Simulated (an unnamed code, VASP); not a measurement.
# One calculation of MgSe, two programs

```
CELL_PARAMETERS angstrom
4.25520 0.00000 0.00000
-2.12760 3.68511 0.00000
0.00000 0.00000 6.84877
ATOMIC_POSITIONS crystal
Mg 0.66667 0.33333 0.49860
Mg 0.33333 0.66667 0.99860
Se 0.66667 0.33333 0.87640
Se 0.33333 0.66667 0.37640
```

Alike in both runs: functional PBE; k mesh 4 × 4 × 2; occupations gaussian, width 0.15 eV; no spin polarisation.

The unnamed code relaxed the structure, and its values are those at the end. VASP's run is a single point on that final structure, the one shown.

```csv
,VASP,unnamed code
version,VASP 6.6.1,unnamed code
potentials or method,"VASP PAW PBE potentials, release 64 (Mg, Se), cutoff 600 eV","scalar-relativistic, plane waves, PAW"
valence electrons in the cell,16,52
```

```csv
,VASP,unnamed code,unnamed code less VASP
gap on the k mesh at the Fermi level (eV),2.57,2.58,+0.008
least direct gap on the mesh (eV),2.57,2.58,+0.008
pressure (GPa),0.1,0.2,+0.04
rms of the force components (eV/Å),0.027,0.027,+0.0003
```

The functional is the same, so the differences come from potentials, cutoffs and numerics. VASP's potentials hold 16 valence electrons a cell and the unnamed code's 52, so a difference there can come from the potentials and not from the codes.

The k mesh is coarse, so the values compare programs but aren't converged.

Time and hardware:

|  | unnamed code | VASP |
| --- | --- | --- |
| wall time | 18 s | not given |
| run on | 1 thread | 1 core |
| processor | Intel Xeon at 2.3 GHz | Intel Xeon 6975P-C (Granite Rapids) |
| launch command | `dft run input.yaml --threads 1 --pin off --max-ram 2304MiB --backend cpu --events-out ev --progress --plain --runs-dir out` | `mpirun -np 1 vasp_std > vasp.out` |

Each time is that of a single run on a shared host, so it is rough. The unnamed code's time covers its whole relaxation, of 3 steps. The unnamed code was a development build. These times show the scale of the cost.
